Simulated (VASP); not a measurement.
Write the native input for VASP 6.6.1 that does the following.

```yaml
Task: electric field gradients
Functional: PBE
Potentials_or_basis: VASP PAW PBE potentials, release 64 (W_sv)
Cutoff: 400 eV
k_mesh: 16 × 16 × 16
Occupations: tetrahedron
Spin: no spin polarisation
Dipole_correction: no
Further_INCAR_settings: ALGO = Normal; EDIFF = 1e-08; NBANDS = 13
```

The structure of W lies in POSCAR:

```
W
1.0
    0.0000000000      2.0382955658      2.0382955658
    2.0382955658      0.0000000000      2.0382955658
    2.0382955658      2.0382955658      0.0000000000
W
1
Direct
    0.0000000000      0.0000000000      0.0000000000
```

This isn't the form of W at room conditions, which is bcc.

One way to write it, as run:

INCAR

```
PREC = Accurate
ENCUT = 400
EDIFF = 1E-8
ISMEAR = -4
SIGMA = 0.1
LREAL = False
LASPH = True
NELM = 120
ALGO = Normal
ISIF = 2
LWAVE = False
LCHARG = False
GGA = PE
LEFG = True
NBANDS = 13
GGA_COMPAT = False
```

KPOINTS

```
Automatic mesh
0
Gamma
  16 16 16
```

Potentials or basis: VASP PAW PBE potentials, release 64 (W_sv).

Launch:

```bash
$ cat potpaw_PBE.64/W_sv/POTCAR > POTCAR
$ mpirun -np 1 vasp_std > vasp.out
```

It gave:

```yaml
Pressure: -7.1 GPa
Band_gap_on_the_k_mesh: zero (bands 7 and 8 overlap by 3.40 eV)
Largest_electric_field_gradient_by_atom: under 0.05 V/Å² on every atom
```

Caveat: the cell stands under tension; spin-orbit coupling is left out, which moves the levels of the heavy elements; tetrahedron occupations give inexact forces and stress in metals.

Run time: 38 s on 1 thread of Intel Xeon 8481C, on a shared host, peak memory 0.14 GiB.
